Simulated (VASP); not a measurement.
# Au (Fm-3m) in VASP: further runs, part 2 of 3

VASP 6.6.1. The steps go on from the part before.

### Step 4. Relaxation of cell and atoms, PBEsol, target pressure 20 GPa, at which the enthalpy is minimised

This run uses another cell than the first one, of 16.85 Å³/atom.

Contents of INCAR:

```
PREC = Accurate ; ENCUT = 500
EDIFF = 1E-7 ; ISMEAR = -1
SIGMA = 0.05 ; LREAL = F
LASPH = T ; NELM = 120
ALGO = Normal ; ISIF = 3
LWAVE = F ; LCHARG = F
GGA = PS ; IBRION = 2
NSW = 50 ; EDIFFG = -0.02
PSTRESS = 200.0 ; GGA_COMPAT = F
NELMIN = 4
```

Contents of KPOINTS:

```
Automatic mesh
0
Gamma
  9 9 9
```

Contents of POSCAR:

```
Au
1.0
    0.0000000000      2.0350000000      2.0350000000
    2.0350000000      0.0000000000      2.0350000000
    2.0350000000      2.0350000000      0.0000000000
Au
1
Direct
    0.0000000000      0.0000000000      0.0000000000
```

Potentials or basis: VASP PAW PBE potentials, release 64 (Au).

Launch:

```sh
$ cat potpaw_PBE.64/Au/POTCAR > POTCAR
$ mpirun -np 1 vasp_std > vasp.out
```

OUTCAR:

```text
PREC = Accurate
   ENCUT = 500
   EDIFF = 1E-7
   ISMEAR = -1
   LREAL = F
   LASPH = T
   NELM = 120
   ISIF = 3
   GGA = PS
   IBRION = 2
   NSW = 50
   EDIFFG = -0.02
   PSTRESS = 200.0
   NELMIN = 4

 ion  position               nearest neighbor table
   1  0.000  0.000  0.000-

  LATTYP: Found a face centered cubic cell.
 ALAT       =     4.0700000000

  Lattice vectors:

 A1 = (   0.0000000000,   2.0350000000,   2.0350000000)
 A2 = (   2.0350000000,   0.0000000000,   2.0350000000)
 A3 = (   2.0350000000,   2.0350000000,   0.0000000000)

Analysis of symmetry for initial positions (statically):
=====================================================================
 Subroutine PRICEL returns:
 Original cell was already a primitive cell.

 Routine SETGRP: Setting up the symmetry group for a
 face centered cubic supercell.

 Subroutine GETGRP returns: Found 48 space group operations
 (whereof 48 operations were pure point group operations)
 out of a pool of 48 trial point group operations.

The static configuration has the point symmetry O_h .

Analysis of symmetry for dynamics (positions and initial velocities):
=====================================================================
 Subroutine PRICEL returns:
 Original cell was already a primitive cell.

 Routine SETGRP: Setting up the symmetry group for a
 face centered cubic supercell.

 Subroutine GETGRP returns: Found 48 space group operations
 (whereof 48 operations were pure point group operations)
 out of a pool of 48 trial point group operations.

The dynamic configuration has the point symmetry O_h .

 Subroutine INISYM returns: Found 48 space group operations
 (whereof 48 operations are pure point group operations),
 and found     1 'primitive' translations

----------------------------------------------------------------------------------------

                                     Primitive cell

  volume of cell :      16.8548

  direct lattice vectors                    reciprocal lattice vectors
     0.000000000  2.035000000  2.035000000    -0.245700246  0.245700246  0.245700246
     2.035000000  0.000000000  2.035000000     0.245700246 -0.245700246  0.245700246
     2.035000000  2.035000000  0.000000000     0.245700246  0.245700246 -0.245700246

  length of vectors
     2.877924599  2.877924599  2.877924599     0.425565309  0.425565309  0.425565309

  position of ions in fractional coordinates (direct lattice)
     0.000000000  0.000000000  0.000000000

  ion indices of the primitive-cell ions
   primitive index   ion index
                 1           1

----------------------------------------------------------------------------------------

 KPOINTS: Automatic mesh

Automatic generation of k-mesh.
 Grid dimensions read from file:
 generate k-points for:    9    9    9

 Generating k-lattice:

  Cartesian coordinates                     Fractional coordinates (reciprocal lattice)
    -0.027300027  0.027300027  0.027300027     0.111111111  0.000000000  0.000000000
     0.027300027 -0.027300027  0.027300027     0.000000000  0.111111111  0.000000000
     0.027300027  0.027300027 -0.027300027     0.000000000  0.000000000  0.111111111

  Length of vectors
     0.047285034  0.047285034  0.047285034

  Shift w.r.t. Gamma in fractional coordinates (k-lattice)
     0.000000000  0.000000000  0.000000000

 Subroutine IBZKPT returns following result:
 ===========================================

 Found     35 irreducible k-points:

 Following reciprocal coordinates:
            Coordinates               Weight
  0.000000  0.000000  0.000000      1.000000
  0.111111  0.000000  0.000000      8.000000
  0.222222  0.000000  0.000000      8.000000
  0.333333  0.000000  0.000000      8.000000
  0.444444  0.000000  0.000000      8.000000
  0.111111  0.111111  0.000000      6.000000
[... 16 lines left out ...]
 -0.333333  0.333333  0.000000     12.000000
  0.444444  0.444444  0.000000      6.000000
 [... further k-points ...]
   k-points           NKPTS =     35   k-points in BZ     NKDIM =     35   number of bands    NBANDS=      9
   number of dos      NEDOS =    301   number of ions     NIONS =      1
   total plane-waves  NPLWV =  13824
   dimension x,y,z NGX =    24 NGY =   24 NGZ =   24
   dimension x,y,z NGXF=    48 NGYF=   48 NGZF=   48
   ions per type =               1
   NGX,Y,Z   is equivalent  to a cutoff of  13.86, 13.86, 13.86 a.u.
   NGXF,Y,Z  is equivalent  to a cutoff of  27.73, 27.73, 27.73 a.u.
 SYSTEM =  unknown system
   PREC   = accura    normal or accurate (medium, high low for compatibility)
   ISTART =      0    job   : 0-new  1-cont  2-samecut
   ICHARG =      2    charge: 1-file 2-atom 10-const
   ISPIN  =      1    spin polarized calculation?
   LNONCOLLINEAR =      F non collinear calculations
   LSORBIT =      F    spin-orbit coupling
   LASPH  =      T    aspherical Exc in radial PAW
   ENCUT  =  500.0 eV  36.75 Ry    6.06 a.u.   5.25  5.25  5.25*2*pi/ulx,y,z
   NELM   =    120;   NELMIN=  4; NELMDL= -5     # of ELM steps
   EDIFF  = 0.1E-06   stopping-criterion for ELM
   LREAL  =      F    real-space projection
   EDIFFG = -.2E-01   stopping-criterion for IOM
   NSW    =     50    number of steps for IOM
   IBRION =      2    ionic relax: 0-MD 1-quasi-New 2-CG
   NFREE  =      1    steps in history (QN), initial steepest desc. (CG)
   ISIF   =      3    stress and relaxation
   ISYM   =      2    0-nonsym 1-usesym 2-fastsym
   POTIM  = 0.5000    time-step for ionic-motion
   TEBEG  =    0.0;   TEEND  =   0.0 temperature during run
   PSTRESS=  200.0 pullay stress
   NELECT =      11.0000    total number of electrons
   NUPDOWN=      -1.0000    fix difference up-down
   EMIN   =  10.00;   EMAX   =-10.00  energy-range for DOS
   EFERMI =   0.00;   METHOD = LEGACY
   ISMEAR =    -1;   SIGMA  =   0.05  broadening in eV -4-tet -1-fermi 0-gaus
   EFERMI_NEDOS =   21; number of points for ismear=-14 and -15
   IALGO  =     38    algorithm
   IMIX   =      4    mixing-type and parameters
     AMIX     =   0.40;   BMIX     =  1.00
     AMIX_MAG =   1.60;   BMIX_MAG =  1.00
  volume/ion in A,a.u.               =      16.85       113.74
  Fermi-wavevector in a.u.,A,eV,Ry     =   1.420032  2.683470 27.436005  2.016489
  Thomas-Fermi vector in A             =   2.540990
   LORBIT       =      0    0 simple, 1 ext, 2 COOP (PROOUT), +10 PAW based schemes
   GGA     = PS    functional components
   LHFCALC =     F    Hartree Fock is set to
   AEXX    =    0.0000 exact exchange contribution
   IVDW    =     0    specifies the selected vdW correction
   LEPSILON=     F    determine dielectric tensor
   LRPA    =     F    only Hartree local field effects (RPA)
 conjugate gradient relaxation of ions
 non-spin polarized calculation
  energy-cutoff  :      500.00
  volume of cell :       16.85
 maximum number of plane-waves:       440
 NGX is ok and might be reduce to    24

--------------------------------------- Ionic step        1  -------------------------------------------

 number of electron      10.9999999 magnetization

 Free energy of the ion-electron system (eV)
  ---------------------------------------------------
  ext. energy  EPLUGINS =         0.00000000
  ---------------------------------------------------
  free energy    TOTEN  =        -3.94799029 eV

  energy without entropy =       -3.94748563  energy(sigma->0) =       -3.94773796

 E-fermi :   9.4112     XC(G=0): -12.9489

 val. band max:        9.0664232130   @ k =   0.4444   0.3333   0.0000
 cond. band min:       9.4648530339   @ k =   0.4444   0.4444   0.0000
 fundamental gap:      0.3984298209
 Fermi energy:         9.4112290719

 k-point     1 :       0.0000    0.0000    0.0000
  band No.  band energies     occupation
      1      -0.5745      2.00000
      2       4.7303      2.00000
      3       4.7303      2.00000
      4       4.7303      2.00000
      5       6.2891      2.00000
      6       6.2891      2.00000
      7      23.9503      0.00000
      8      28.0051      0.00000
      9      28.0051      0.00000
[... 421 lines left out ...]
  enthalpy is  TOTEN    =        -1.9263103594 eV   P V=        1.9448491565

--------------------------------------- Ionic step        5  -------------------------------------------

 number of electron      11.0000001 magnetization

 Free energy of the ion-electron system (eV)
  ---------------------------------------------------
  ext. energy  EPLUGINS =         0.00000000
  ---------------------------------------------------
  free energy    TOTEN  =        -3.86736722 eV

  energy without entropy =       -3.86622350  energy(sigma->0) =       -3.86679536

 E-fermi :  10.6543     XC(G=0): -13.4318

 val. band max:       10.4660009112   @ k =   0.4444   0.3333   0.0000
 cond. band min:      10.6757725630   @ k =   0.4444   0.4444   0.0000
 fundamental gap:      0.2097716517
 Fermi energy:        10.6543455574

 k-point     1 :       0.0000    0.0000    0.0000
  band No.  band energies     occupation
      1      -0.0480      2.00000
      2       5.6876      2.00000
      3       5.6876      2.00000
      4       5.6876      2.00000
      5       7.4822      2.00000
      6       7.4822      2.00000
      7      25.2236      0.00000
      8      29.7458      0.00000
      9      29.7458      0.00000
[... 304 lines left out ...]
  FREE ENERGIE OF THE ION-ELECTRON SYSTEM (eV)
  ---------------------------------------------------
  free  energy   TOTEN  =        -3.8673672152 eV

  energy  without entropy=       -3.8662234979  energy(sigma->0) =       -3.86679536

  enthalpy is  TOTEN    =        -1.9263619836 eV   P V=        1.9410052316

 reached required accuracy - stopping structural energy minimisation
```

It took 37 s on 1 thread of Intel Xeon 8259CL, shared host; peak memory 0.15 GiB.

What came out:

```yaml
Free_energy: -3.8674 eV
Relaxed_volume: 15.55 Å³/atom
Relaxed_cell: a = 2.802 Å, b = 2.802 Å, c = 2.802 Å, α = 60.00°, β = 60.00°, γ = 60.00°
Space_group_after_relaxing_to_0.1_Å: Fm-3m (No. 225)
Energy_change_on_relaxing_the_run_minimises_the_enthalpy: +80.6 meV/atom
Ionic_steps: 5
Pressure_after_relaxing: 20.0 GPa
Band_gap_on_the_k_mesh: zero (an odd number of electrons rules out a gap without spin polarisation)
```

Step by step:
| step | energy change (eV) | largest force (eV/Å) | pressure (GPa) | volume (Å³) |
| --- | --- | --- | --- | --- |
| 1 | 0.0000 | 0.0000 | 1.36 | 16.85 |
| 2 | 1.2789 | 0.0000 | 127.76 | 12.51 |
| 3 | 0.0692 | 0.0000 | 18.31 | 15.64 |
| 4 | 0.0768 | 0.0000 | 19.45 | 15.58 |
| 5 | 0.0806 | 0.0000 | 20.01 | 15.55 |

Final structure:
```xyz
1
Lattice="0.0000 1.9810 1.9810 1.9810 0.0000 1.9810 1.9810 1.9810 0.0000" Properties=species:S:1:pos:R:3 pbc="T T T"
Au    0.0000    0.0000    0.0000
```

Caveat: the cell is relaxed towards a set pressure, so the run minimises the enthalpy, not the energy; the PAW data sets were made with another functional, which shifts forces and pressure a little; spin-orbit coupling is left out, which moves the levels of the heavy elements.

### Step 5. Relaxation of cell and atoms, PBEsol, target pressure 40 GPa, at which the enthalpy is minimised

This run uses another cell than the first one, of 16.85 Å³/atom.

Contents of INCAR:

```
ALGO = Normal
EDIFF = 1E-7
EDIFFG = -0.02
ENCUT = 500
GGA = PS
GGA_COMPAT = F
IBRION = 2
ISIF = 3
ISMEAR = -1
LASPH = T
LCHARG = F
LREAL = F
LWAVE = F
NELM = 120
NELMIN = 4
NSW = 50
PREC = Accurate
PSTRESS = 400.0
SIGMA = 0.05
```

Contents of KPOINTS:

```
k-points
0
Gamma
  9 9 9
```

POSCAR is that of step 4.

Potentials or basis: VASP PAW PBE potentials, release 64 (Au).

Launch:

```sh
$ cat potpaw_PBE.64/Au/POTCAR > POTCAR
$ mpirun -np 1 vasp_std > vasp.out
```

OUTCAR:

```text
EDIFF = 1E-7
   EDIFFG = -0.02
   ENCUT = 500
   GGA = PS
   IBRION = 2
   ISIF = 3
   ISMEAR = -1
   LASPH = T
   LREAL = F
   NELM = 120
   NELMIN = 4
   NSW = 50
   PREC = Accurate
   PSTRESS = 400.0

 ion  position               nearest neighbor table
   1  0.000  0.000  0.000-

  LATTYP: Found a face centered cubic cell.
 ALAT       =     4.0700000000

  Lattice vectors:

 A1 = (   0.0000000000,   2.0350000000,   2.0350000000)
 A2 = (   2.0350000000,   0.0000000000,   2.0350000000)
 A3 = (   2.0350000000,   2.0350000000,   0.0000000000)

Analysis of symmetry for initial positions (statically):
=====================================================================
 Subroutine PRICEL returns:
 Original cell was already a primitive cell.

[... 172 lines left out ...]
 val. band max:        9.0664232130   @ k =   0.4444   0.3333   0.0000
 cond. band min:       9.4648530339   @ k =   0.4444   0.4444   0.0000
 fundamental gap:      0.3984298209
 Fermi energy:         9.4112290719

 k-point     1 :       0.0000    0.0000    0.0000
  band No.  band energies     occupation
      1      -0.5745      2.00000
      2       4.7303      2.00000
      3       4.7303      2.00000
      4       4.7303      2.00000
      5       6.2891      2.00000
      6       6.2891      2.00000
      7      23.9503      0.00000
      8      28.0051      0.00000
      9      28.0051      0.00000
[... 423 lines left out ...]
--------------------------------------- Ionic step        5  -------------------------------------------

 number of electron      10.9999999 magnetization

 Free energy of the ion-electron system (eV)
  ---------------------------------------------------
  ext. energy  EPLUGINS =         0.00000000
  ---------------------------------------------------
  free energy    TOTEN  =        -3.69795632 eV

  energy without entropy =       -3.69588158  energy(sigma->0) =       -3.69691895

 E-fermi :  11.7463     XC(G=0): -13.8038

 val. band max:       11.6723576460   @ k =   0.4444   0.4444   0.0000
 cond. band min:      12.3811053787   @ k =  -0.4444   0.1111   0.0000
 fundamental gap:      0.7087477327
 Fermi energy:        11.7463305329

 k-point     1 :       0.0000    0.0000    0.0000
  band No.  band energies     occupation
      1       0.3933      2.00000
      2       6.4582      2.00000
      3       6.4582      2.00000
      4       6.4582      2.00000
      5       8.4521      2.00000
      6       8.4521      2.00000
      7      26.2234      0.00000
      8      31.1037      0.00000
      9      31.1037      0.00000
[... 308 lines left out ...]
  energy  without entropy=       -3.6958815827  energy(sigma->0) =       -3.69691895

  enthalpy is  TOTEN    =        -0.0457985677 eV   P V=        3.6521577525

 reached required accuracy - stopping structural energy minimisation
```

It took 42 s on 1 thread of Intel Xeon 8259CL, shared host; peak memory 0.16 GiB.

What came out:

| Property | Result |
| --- | --- |
| Free energy | -3.6980 eV |
| Relaxed volume | 14.63 Å³/atom |
| Relaxed cell | a = 2.745 Å, b = 2.745 Å, c = 2.745 Å, α = 60.00°, β = 60.00°, γ = 60.00° |
| Space group after relaxing (to 0.1 Å) | Fm-3m (No. 225) |
| Energy change on relaxing (the run minimises the enthalpy) | +250.0 meV/atom |
| Ionic steps | 5 |
| Pressure after relaxing | 40.2 GPa |
| Band gap on the k mesh | zero (an odd number of electrons rules out a gap without spin polarisation) |

Step by step:
```csv
step,energy change (eV),largest force (eV/Å),pressure (GPa),volume (Å³)
1,0.0000,0.0000,1.36,16.85
2,9.2893,0.0000,715.19,8.76
3,0.1624,0.0000,30.55,15.03
4,0.1977,0.0000,34.55,14.85
5,0.2500,0.0000,40.15,14.63
```

Final structure:
```xyz
1
Lattice="0.0000 1.9411 1.9411 1.9411 0.0000 1.9411 1.9411 1.9411 0.0000" Properties=species:S:1:pos:R:3 pbc="T T T"
Au    0.0000    0.0000    0.0000
```

Caveat: the cell is relaxed towards a set pressure, so the run minimises the enthalpy, not the energy; the PAW data sets were made with another functional, which shifts forces and pressure a little; spin-orbit coupling is left out, which moves the levels of the heavy elements.

[end of part 2 of 3]

The gap in the log of VASP goes by the Fermi energy; the results here count the filled bands.